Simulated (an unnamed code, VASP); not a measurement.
**Two plane-wave programs on Sc12H**

```
CELL_PARAMETERS angstrom
6.62000 0.00000 0.00000
-4.96500 8.59963 0.00000
0.00000 0.00000 5.27614
ATOMIC_POSITIONS crystal
Sc 0.99958 0.99986 0.99619
Sc 0.16721 0.22234 0.49629
Sc 0.99947 0.33339 0.99533
Sc 0.16329 0.55420 0.49722
Sc 0.99918 0.66569 0.99615
Sc 0.16662 0.88930 0.49671
Sc 0.49966 0.99940 0.99618
Sc 0.66491 0.22127 0.49613
Sc 0.50039 0.33349 0.99599
Sc 0.66760 0.55434 0.49766
Sc 0.49974 0.66650 0.01283
Sc 0.66864 0.89170 0.49676
H 0.50006 0.66708 0.40174
```

Alike in both runs: functional PBE; k mesh 4 × 3 × 4; occupations gaussian, width 0.15 eV; no spin polarisation.

The unnamed code relaxed the structure, and its values are those at the end. VASP's run is a single point on that final structure, the one shown.

```csv
,VASP,unnamed code
version,VASP 6.6.1,unnamed code
potentials or method,"VASP PAW PBE potentials, release 64 (Sc_sv, H)","scalar-relativistic, plane waves, PAW"
plane-wave cutoff (eV),520,420
valence electrons in the cell,133,133
```

VASP gave:

| Property | Result |
| --- | --- |
| rms of the force components (eV/Å) | 0.005 |

**Question.** What did the unnamed code give for the same quantities?

**Answer.** rms of the force components (eV/Å): 0.002.

Cost of the runs:

- unnamed code: 84 s of wall time on 4 threads of an Intel Xeon Platinum 8259CL (Skylake/Cascade Lake), started by `dft run input.yaml --threads 4 --pin off --max-ram 10240MiB --backend cpu --events-out ev --progress --plain --runs-dir out`.

Each run was timed once on a host shared with other jobs, which can slow it. The unnamed code's time covers its whole relaxation, of 5 steps. The unnamed code was a development build. These times show the scale of the cost.
